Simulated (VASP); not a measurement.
Crystal: VAs3.

```
V As
1.0
     5.38409    0.00000    0.00000
     0.00000    5.38409    0.00000
     0.00000    0.00000    5.38409
V As
2 6
Direct
  0.00000 0.00000 0.00000
  0.50000 0.50000 0.50000
  0.00000 0.50000 0.25000
  0.00000 0.50000 0.75000
  0.25000 0.00000 0.50000
  0.75000 0.00000 0.50000
  0.50000 0.75000 0.00000
  0.50000 0.25000 0.00000
```

| Quantity | Value |
| --- | --- |
| Program | VASP 6.6.1 |
| Task | relaxation of cell and atoms |
| Functional | PBE |
| Potentials or basis | VASP PAW PBE potentials, release 64 (V_sv, As) |
| Cutoff | 500 eV |
| k mesh | 4 × 4 × 4 |
| Occupations | gaussian, width 0.1 eV |
| Spin | collinear spin, ferromagnetic start |
| Starting moments | [1.92, 1.92, 0.0, 0.0, 0.0, 0.0, 0.0, 0.0] μB |

At the start: pressure -8.9 GPa; volume 19.51 Å³/atom.

Question: Where does the relaxation end?

Answer: Over 4 steps the energy falls by 64.2 meV/atom and the volume is 16.84 Å³/atom (-13.7 %); space group Pm-3n (No. 223, to 0.1 Å) before and after; moment 0.00 μB per cell.

The path:
```csv
step,energy change (eV),largest force (eV/Å),pressure (GPa),volume (Å³)
1,0.0000,0.0000,-8.86,156.08
2,-0.5067,0.0000,1.33,132.96
3,-0.5068,0.0000,-1.23,136.38
4,-0.5137,0.0000,-0.04,134.71
```

Final structure:
```
CELL_PARAMETERS angstrom
5.12620 0.00000 0.00000
0.00000 5.12620 0.00000
0.00000 0.00000 5.12620
ATOMIC_POSITIONS crystal
V 0.00000 0.00000 0.00000
V 0.50000 0.50000 0.50000
As 0.00000 0.50000 0.25000
As 0.00000 0.50000 0.75000
As 0.25000 0.00000 0.50000
As 0.75000 0.00000 0.50000
As 0.50000 0.75000 0.00000
As 0.50000 0.25000 0.00000
```

Caveat: the moments typed at the start vanished in this run.

Timing: the PBE cell relaxation behind this (8 atoms in its input) took 21 min on one MPI rank of AMD EPYC 7R13. The command was `mpirun -np 1 vasp_std > vasp.out`. The host was shared with other jobs.
